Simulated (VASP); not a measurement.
# BaTiO3 (Amm2) in VASP: single point with LDA

Aim: the single point of BaTiO3 with LDA.

Program: VASP 6.6.1. These are calculated values, not measurements. Logs are shortened: lines on timing, memory, paths and dates and some standing lists are left out, and cuts for length are marked.

**1. The cell of the first run**

Symmetry: Amm2, No. 38, orthorhombic system. Conventional cell: a = 3.986 Å, b = 5.674 Å, c = 5.690 Å, α = 90.00°, β = 90.00°, γ = 90.00°. Ba (site symmetry mm2) has 12 O at 2.77 to 2.92 Å and 8 Ti at 3.42 to 3.53 Å within 3.7 Å. Ti (site symmetry mm2) has 6 O at 1.93 to 2.09 Å within 2.6 Å. Within 2.6 Å of O (site symmetry mm2) lie 2 Ti at 2.00 Å. Within 2.6 Å of O (site symmetry m) lie 2 Ti at 1.93 to 2.09 Å.

**2. Single point, LDA**

File INCAR:

```
PREC     = Accurate       # precision mode
ENCUT    = 600            # plane-wave cutoff, eV
EDIFF    = 1E-6           # SCF threshold, eV
ISMEAR   = 0              # smearing method
SIGMA    = 0.01           # smearing width, eV
LREAL    = F              # projectors in reciprocal space
LASPH    = T              # aspherical terms in the spheres
NELM     = 120            # most SCF steps
ALGO     = Normal         # electronic algorithm
ISIF     = 2              # what is computed and relaxed
LWAVE    = F              # write WAVECAR
LCHARG   = F              # write CHGCAR
NBANDS   = 28             # bands
GGA_COMPAT= F
```

File KPOINTS:

```
regular mesh
0
Gamma
  4 4 4
```

File POSCAR:

```
BaTiO3
1.0
    3.9855000000      0.0000000000      0.0000000000
    0.0000000000      2.8369000000      2.8451500000
    0.0000000000     -2.8369000000      2.8451500000
Ba Ti O
1 1 3
Direct
    0.0000000000      0.0000000000      0.0000000000
    0.5000000000      0.5124000000      0.5124000000
    0.0000000000      0.4874000000      0.4874000000
    0.5000000000      0.5052400000      0.9918400000
    0.5000000000      0.9918400000      0.5052400000
```

Potentials or basis: VASP PAW LDA potentials, release 64 (Ba_sv, Ti_sv, O).

Launch:

```sh
> cat potpaw_LDA.64/Ba_sv/POTCAR potpaw_LDA.64/Ti_sv/POTCAR potpaw_LDA.64/O/POTCAR > POTCAR
> mpirun -np 1 vasp_std > vasp.out
```

OUTCAR:

```text
PREC = Accurate
   ENCUT = 600
   EDIFF = 1E-6
   ISMEAR = 0
   LREAL = F
   LASPH = T
   NELM = 120
   ISIF = 2

 ion  position               nearest neighbor table
   1  0.000  0.000  0.000-   3 2.77   4 2.81   5 2.81   4 2.81   5 2.81   3 2.84   3 2.84   4 2.84
                             5 2.84   5 2.84   4 2.84   3 2.92   2 3.42   2 3.42   2 3.47   2 3.47
   2  0.500  0.512  0.512-   4 1.93   5 1.93   3 2.00   3 2.00   5 2.09   4 2.09   1 3.42   1 3.42
                             1 3.47   1 3.47   1 3.47   1 3.47   1 3.53   1 3.53
   3  0.000  0.487  0.487-   2 2.00   2 2.00   1 2.77   1 2.84   1 2.84   1 2.92
   4  0.500  0.505  0.992-   2 1.93   2 2.09   1 2.81   1 2.81   1 2.84   1 2.84
   5  0.500  0.992  0.505-   2 1.93   2 2.09   1 2.81   1 2.81   1 2.84   1 2.84

  LATTYP: Found a base centered orthorhombic cell.
 ALAT       =     5.6738000000
 B/A-ratio  =     1.0029081039
 C/A-ratio  =     0.7024392823

  Lattice vectors:

 A1 = (   0.0000000000,   2.8369000000,  -2.8451500000)
 A2 = (   0.0000000000,   2.8369000000,   2.8451500000)
 A3 = (   3.9855000000,   0.0000000000,   0.0000000000)

Analysis of symmetry for initial positions (statically):
=====================================================================
 Subroutine PRICEL returns:
 Original cell was already a primitive cell.

 Routine SETGRP: Setting up the symmetry group for a
 base centered orthorhombic supercell.

 Subroutine GETGRP returns: Found  4 space group operations
 (whereof  4 operations were pure point group operations)
 out of a pool of  8 trial point group operations.

The static configuration has the point symmetry C_2v.

Analysis of symmetry for dynamics (positions and initial velocities):
=====================================================================
 Subroutine PRICEL returns:
 Original cell was already a primitive cell.

 Routine SETGRP: Setting up the symmetry group for a
 base centered orthorhombic supercell.

 Subroutine GETGRP returns: Found  4 space group operations
 (whereof  4 operations were pure point group operations)
 out of a pool of  8 trial point group operations.

The dynamic configuration has the point symmetry C_2v.

 Subroutine INISYM returns: Found  4 space group operations
 (whereof  4 operations are pure point group operations),
 and found     1 'primitive' translations

----------------------------------------------------------------------------------------

                                     Primitive cell

  volume of cell :      64.3372

  direct lattice vectors                    reciprocal lattice vectors
     3.985500000  0.000000000  0.000000000     0.250909547  0.000000000  0.000000000
     0.000000000  2.836900000  2.845150000     0.000000000  0.176248722  0.175737659
     0.000000000 -2.836900000  2.845150000     0.000000000 -0.176248722  0.175737659

  length of vectors
     3.985500000  4.017820321  4.017820321     0.250909547  0.248892219  0.248892219

  position of ions in fractional coordinates (direct lattice)
     0.000000000  0.000000000  0.000000000
     0.500000000  0.512400000  0.512400000
     0.000000000  0.487400000  0.487400000
     0.500000000  0.505240000  0.991840000
     0.500000000  0.991840000  0.505240000

  ion indices of the primitive-cell ions
   primitive index   ion index
                 1           1
                 2           2
                 3           3
                 4           4
                 5           5

----------------------------------------------------------------------------------------

 KPOINTS: regular mesh

Automatic generation of k-mesh.
 Grid dimensions read from file:
 generate k-points for:    4    4    4

 Generating k-lattice:

  Cartesian coordinates                     Fractional coordinates (reciprocal lattice)
     0.062727387  0.000000000  0.000000000     0.250000000  0.000000000  0.000000000
     0.000000000  0.044062181  0.043934415     0.000000000  0.250000000  0.000000000
     0.000000000 -0.044062181  0.043934415     0.000000000  0.000000000  0.250000000

  Length of vectors
     0.062727387  0.062223055  0.062223055

  Shift w.r.t. Gamma in fractional coordinates (k-lattice)
     0.000000000  0.000000000  0.000000000

 Subroutine IBZKPT returns following result:
 ===========================================

 Found     21 irreducible k-points:

 Following reciprocal coordinates:
            Coordinates               Weight
  0.000000  0.000000  0.000000      1.000000
  0.250000  0.000000  0.000000      2.000000
  0.500000  0.000000  0.000000      1.000000
  0.000000  0.250000  0.000000      4.000000
  0.250000  0.250000  0.000000      8.000000
  0.500000  0.250000  0.000000      4.000000
[... 13 lines left out ...]
  0.250000  0.500000  0.500000      2.000000
  0.500000  0.500000  0.500000      1.000000
   k-points           NKPTS =     21   k-points in BZ     NKDIM =     21   number of bands    NBANDS=     28
   number of dos      NEDOS =    301   number of ions     NIONS =      5
   total plane-waves  NPLWV =  32768
   dimension x,y,z NGX =    32 NGY =   32 NGZ =   32
   dimension x,y,z NGXF=    64 NGYF=   64 NGZF=   64
   ions per type =               1   1   3
   NGX,Y,Z   is equivalent  to a cutoff of  13.35, 13.24, 13.24 a.u.
   NGXF,Y,Z  is equivalent  to a cutoff of  26.70, 26.48, 26.48 a.u.
 SYSTEM =  unknown system
   PREC   = accura    normal or accurate (medium, high low for compatibility)
   ISTART =      0    job   : 0-new  1-cont  2-samecut
   ICHARG =      2    charge: 1-file 2-atom 10-const
   ISPIN  =      1    spin polarized calculation?
   LNONCOLLINEAR =      F non collinear calculations
   LSORBIT =      F    spin-orbit coupling
   LASPH  =      T    aspherical Exc in radial PAW
   ENCUT  =  600.0 eV  44.10 Ry    6.64 a.u.   7.96  8.02  8.02*2*pi/ulx,y,z
   NELM   =    120;   NELMIN=  2; NELMDL= -5     # of ELM steps
   EDIFF  = 0.1E-05   stopping-criterion for ELM
   LREAL  =      F    real-space projection
   EDIFFG = 0.1E-04   stopping-criterion for IOM
   NSW    =      0    number of steps for IOM
   IBRION =     -1    ionic relax: 0-MD 1-quasi-New 2-CG
   NFREE  =      0    steps in history (QN), initial steepest desc. (CG)
   ISIF   =      2    stress and relaxation
   ISYM   =      2    0-nonsym 1-usesym 2-fastsym
   POTIM  = 0.5000    time-step for ionic-motion
   TEBEG  =    0.0;   TEEND  =   0.0 temperature during run
   PSTRESS=    0.0 pullay stress
   NELECT =      40.0000    total number of electrons
   NUPDOWN=      -1.0000    fix difference up-down
   EMIN   =  10.00;   EMAX   =-10.00  energy-range for DOS
   EFERMI =   0.00;   METHOD = LEGACY
   ISMEAR =     0;   SIGMA  =   0.01  broadening in eV -4-tet -1-fermi 0-gaus
   EFERMI_NEDOS =   21; number of points for ismear=-14 and -15
   IALGO  =     38    algorithm
   IMIX   =      4    mixing-type and parameters
     AMIX     =   0.40;   BMIX     =  1.00
     AMIX_MAG =   1.60;   BMIX_MAG =  1.00
  volume/ion in A,a.u.               =      12.87        86.83
  Fermi-wavevector in a.u.,A,eV,Ry     =   1.397250  2.640420 26.562762  1.952308
  Thomas-Fermi vector in A             =   2.520525
   LORBIT       =      0    0 simple, 1 ext, 2 COOP (PROOUT), +10 PAW based schemes
   GGA     = CA    functional components
   LHFCALC =     F    Hartree Fock is set to
   AEXX    =    0.0000 exact exchange contribution
   IVDW    =     0    specifies the selected vdW correction
   LEPSILON=     F    determine dielectric tensor
   LRPA    =     F    only Hartree local field effects (RPA)
 non-spin polarized calculation
 Gauss-broadening in eV      SIGMA  =   0.01
  energy-cutoff  :      600.00
  volume of cell :       64.34
 maximum number of plane-waves:      2176
 NGX is ok and might be reduce to    32

 number of electron      39.9999992 magnetization

 Free energy of the ion-electron system (eV)
  ---------------------------------------------------
  ext. energy  EPLUGINS =         0.00000000
  ---------------------------------------------------
  free energy    TOTEN  =       -44.09762102 eV

  energy without entropy =      -44.09762102  energy(sigma->0) =      -44.09762102

 E-fermi :   3.6820     XC(G=0): -11.7160

 val. band max:        3.4945811987   @ k =   0.5000   0.5000   0.5000
 cond. band min:       5.2496101606   @ k =   0.0000   0.0000   0.0000
 fundamental gap:      1.7550289619
 Fermi energy:         3.6819872680

 k-point     1 :       0.0000    0.0000    0.0000
  band No.  band energies     occupation
      1     -52.3353      2.00000
      2     -28.9656      2.00000
      3     -28.9625      2.00000
      4     -28.9483      2.00000
      5     -21.1777      2.00000
      6     -13.0758      2.00000
[... 20 lines left out ...]
     27       8.4282      0.00000
     28      10.6346      0.00000

 k-point     2 :       0.2500    0.0000    0.0000
  band No.  band energies     occupation
      1     -52.3348      2.00000
      2     -28.9766      2.00000
      3     -28.9645      2.00000
      4     -28.9613      2.00000
      5     -21.1155      2.00000
      6     -13.1534      2.00000
[... 20 lines left out ...]
     27       9.4925      0.00000
     28      11.8055      0.00000

 k-point     3 :       0.5000    0.0000    0.0000
  band No.  band energies     occupation
      1     -52.3342      2.00000
      2     -29.0045      2.00000
      3     -28.9633      2.00000
      4     -28.9602      2.00000
      5     -21.0515      2.00000
      6     -13.3217      2.00000
[... 20 lines left out ...]
     27      10.9865      0.00000
     28      11.6360      0.00000

 k-point     4 :       0.0000    0.2500    0.0000
  band No.  band energies     occupation
      1     -52.3348      2.00000
      2     -28.9902      2.00000
      3     -28.9629      2.00000
      4     -28.9473      2.00000
      5     -21.1188      2.00000
      6     -13.1600      2.00000
[... 485 lines left out ...]
     27      11.5329      0.00000
     28      13.3420      0.00000

 k-point    20 :       0.2500    0.5000    0.5000
  band No.  band energies     occupation
      1     -52.3327      2.00000
      2     -29.0123      2.00000
      3     -29.0094      2.00000
      4     -28.9714      2.00000
      5     -20.9458      2.00000
      6     -12.4356      2.00000
[... 20 lines left out ...]
     27      11.5145      0.00000
     28      11.5831      0.00000

 k-point    21 :       0.5000    0.5000    0.5000
  band No.  band energies     occupation
      1     -52.3322      2.00000
      2     -29.0109      2.00000
      3     -29.0079      2.00000
      4     -28.9983      2.00000
      5     -20.9092      2.00000
      6     -12.1475      2.00000
[... 20 lines left out ...]
     27      11.2412      0.00000
     28      11.2804      0.00000

------------------------ aborting loop because EDIFF is reached ----------------------------------------

  FORCE on cell =-STRESS in cart. coord.  units (eV):
  Direction    XX          YY          ZZ          XY          YZ          ZX
  --------------------------------------------------------------------------------------
  -------------------------------------------------------------------------------------
  Total       -2.7093452     -2.6072779     -2.8690368      0.0000000      0.0000000      0.0000000
  in kB      -67.4703445    -64.9285795    -71.4471138      0.0000000      0.0000000      0.0000000
  external PRESSURE =     -67.9486793 kB  Pullay stress =       0.0000000 kB

 VOLUME and BASIS-vectors are now :
 -----------------------------------------------------------------------------
  energy-cutoff  :      600.00
  volume of cell :       64.34
      direct lattice vectors                 reciprocal lattice vectors
     3.985500000  0.000000000  0.000000000     0.250909547  0.000000000  0.000000000
     0.000000000  2.836900000  2.845150000     0.000000000  0.176248722  0.175737659
     0.000000000 -2.836900000  2.845150000     0.000000000 -0.176248722  0.175737659

 POSITION                                       TOTAL-FORCE (eV/Angst)
 -----------------------------------------------------------------------------------
      0.00000      0.00000      0.00000         0.000000      0.000000      0.165011
      1.99275      0.00000      2.91571         0.000000      0.000000      0.284836
      0.00000      0.00000      2.77345         0.000000      0.000000      0.195901
      1.99275     -1.38044      4.25942         0.000000      0.045057     -0.322874
      1.99275      1.38044      4.25942         0.000000     -0.045057     -0.322874
 -----------------------------------------------------------------------------------
    total drift:                                0.000000      0.000001     -0.000411

  FREE ENERGIE OF THE ION-ELECTRON SYSTEM (eV)
  ---------------------------------------------------
  free  energy   TOTEN  =       -44.0976210189 eV

  energy  without entropy=      -44.0976210189  energy(sigma->0) =      -44.09762102
```

It took 33 s on 1 thread of Intel Xeon 8481C, shared host; peak memory 0.19 GiB.

Results:

- Free energy: -44.0976 eV
- Pressure: -6.8 GPa
- Largest force: 0.326 eV/Å
- Band gap on the k mesh: 1.75 eV (least direct gap 1.96 eV)

Forces in eV/Å, atoms in the order of the input:
```
Ba   0.000  0.000  0.165
Ti   0.000  0.000  0.285
O    0.000  0.000  0.196
O    0.000  0.045 -0.323
O    0.000 -0.045 -0.323
```

Caveat: the cell stands under tension; spin-orbit coupling is left out, which moves the levels of the heavy elements.
